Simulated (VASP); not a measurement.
Here is a VASP 6.6.1 calculation.

Contents of INCAR:

```
PREC     = Accurate       # precision mode
ENCUT    = 520            # plane-wave cutoff, eV
EDIFF    = 1E-7           # SCF threshold, eV
ISMEAR   = 0              # smearing method
SIGMA    = 0.02           # smearing width, eV
LREAL    = Auto         
LASPH    = T              # aspherical terms in the spheres
NELM     = 80             # most SCF steps
ALGO     = Normal         # electronic algorithm
ISIF     = 2              # what is computed and relaxed
LWAVE    = F              # write WAVECAR
LCHARG   = F              # write CHGCAR
GGA      = CA             # functional
IBRION   = 2              # ionic algorithm
NSW      = 80             # ionic steps
EDIFFG   = -0.02          # ionic threshold
NELECT   = 66.0         
KPAR     = 2
```

KPOINTS

```
regular mesh
0
Gamma
  3 3 3
```

File POSCAR:

```
LiSi16
1.0
    0.0000000000      5.4019422730     -5.4019422730
    5.4019422730      5.4019422730      0.0000000000
    5.4019422730      0.0000000000     -5.4019422730
Si Li
16 1
Direct
    0.1250000000      0.1250000000      0.1250000000
    0.1250000000      0.6250000000      0.1250000000
    0.6250000000      0.1250000000      0.1250000000
    0.6250000000      0.6250000000      0.1250000000
    0.1250000000      0.1250000000      0.6250000000
    0.1250000000      0.6250000000      0.6250000000
    0.6250000000      0.1250000000      0.6250000000
    0.6250000000      0.6250000000      0.6250000000
    0.2500000000      0.7500000000      0.2500000000
    0.2500000000      0.2500000000      0.2500000000
    0.7500000000      0.7500000000      0.2500000000
    0.7500000000      0.2500000000      0.2500000000
    0.2500000000      0.7500000000      0.7500000000
    0.2500000000      0.2500000000      0.7500000000
    0.7500000000      0.7500000000      0.7500000000
    0.7500000000      0.2500000000      0.7500000000
   -0.0162110821      0.0093107881      0.0157250322
```

Potentials or basis: VASP PAW LDA potentials, release 64 (Si, Li_sv).

The run is started by

```console
$ cat potpaw_LDA.64/Si/POTCAR potpaw_LDA.64/Li_sv/POTCAR > POTCAR
$ mpirun -np 2 vasp_std > vasp.out
```

(1) What does it give for the energy gained by relaxing?

Answers

(1) 9.6 meV/atom.

Caveat: the cell carries a net charge on a neutralising background, which shifts energy and pressure; the cell differs from its parent crystal (with an interstitial atom).

Time and hardware: the LDA relaxation behind this (17 atoms in its input) took 39 min on 2 MPI ranks of Intel Xeon Platinum 8488C (Sapphire Rapids). The host was shared with other jobs, which can slow a run.
